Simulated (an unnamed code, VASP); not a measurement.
# One calculation of Cu, two programs

INCAR

```
SYSTEM = Cu
ALGO     = Fast           ! electronic algorithm
EDIFF    = 1E-7           ! SCF threshold, eV
ENCUT    = 520            ! plane-wave cutoff, eV
GGA      = PS             ! functional
ISIF     = 2              ! what is computed and relaxed
ISMEAR   = 0              ! smearing method
LASPH    = .TRUE.         ! aspherical terms in the spheres
LCHARG   = .FALSE.        ! write CHGCAR
LREAL    = .FALSE.        ! projectors in reciprocal space
LWAVE    = .FALSE.        ! write WAVECAR
NBANDS   = 18             ! bands
NELM     = 60             ! most SCF steps
PREC     = Accurate       ! precision mode
SIGMA    = 0.15           ! smearing width, eV
```

File KPOINTS:

```
k-points
0
G
  20 20 18
  0 0 0
```

The input POSCAR:

```
Cu
1.0
    1.2146947347     -4.3950078047      0.0000000000
    1.2146947347      4.3950078047      0.0000000000
    0.0000000000      0.0000000000      2.4675572805
Cu
2
Direct
    0.1338543804      0.8661456196      0.2500000000
    0.8661456196      0.1338543804      0.7500000000
```

Input for the unnamed code:

```yaml
crystal:
  lattice:
    - [1.2146947347, -4.3950078047, 0.0]
    - [1.2146947347, 4.3950078047, 0.0]
    - [0.0, 0.0, 2.4675572805]
  atoms:
    - { symbol: Cu, position: [0.1338543804, 0.8661456196, 0.25] }
    - { symbol: Cu, position: [0.8661456196, 0.1338543804, 0.75] }
basis:
  ecutwfc: 520.0
kpoints:
  mp_grid: { grid: [20, 20, 18] }
hamiltonian:
  xc: pbesol
  pseudopotentials: { kind: paw, paw: { folder: soft_1 } }
scf:
  occupations: { method: gaussian, width: 0.15 }
output:
  forces: true
  stress: true
  eigenvalues: true
```

Change from the starting cell: normal strain along x +0.0000, normal strain along y +0.1100.

Alike in both runs: task single point; functional PBEsol; k mesh 20 × 20 × 18; occupations gaussian, width 0.15 eV; no spin polarisation.

|  | VASP | unnamed code |
| --- | --- | --- |
| version | VASP 6.6.1 | unnamed code |
| potentials or method | VASP PAW PBE potentials, release 64 (Cu) | scalar-relativistic, plane waves, PAW |
| plane-wave cutoff (eV) | 520 | 520 |
| valence electrons in the cell | 22 | 38 |

|  | VASP | unnamed code | unnamed code less VASP |
| --- | --- | --- | --- |
| gap on the k mesh at the Fermi level (eV) | none | none | - |
| pressure (GPa) | -10.7 | -11.4 | -0.68 |
| traceless stress, the component that is largest in VASP (GPa) | -8.17 | -8.22 | -0.059 |
| rms of the force components (eV/Å) | 0.008 | 0.011 | +0.0033 |

VASP's potentials were made for PBE, not for PBEsol, and the unnamed code warns of the same on its side. Atom by atom the forces differ by 0.003 eV/Å (rms over components). A gap of «none» marks a metal or a gap that the smearing closes. VASP's potentials hold 22 valence electrons a cell and the unnamed code's 38, so a difference there can come from the potentials and not from the codes.

Cost of the runs:

|  | unnamed code | VASP |
| --- | --- | --- |
| wall time | 48 s | not given |
| run on | 2 threads | 1 core |
| processor | Arm Neoverse N1 | Intel Xeon Platinum 8175M (Skylake/Cascade Lake) |
| launch command | `dft run input.yaml --threads 2 --pin off --max-ram 4096MiB --backend cpu --events-out ev --progress --plain --runs-dir out` | `mpirun -np 1 vasp_std > vasp.out` |

Each run was timed once on a shared host, so it is rough. A run may also have computed things that aren't shown. The unnamed code was a development build. These times show the scale of the cost.
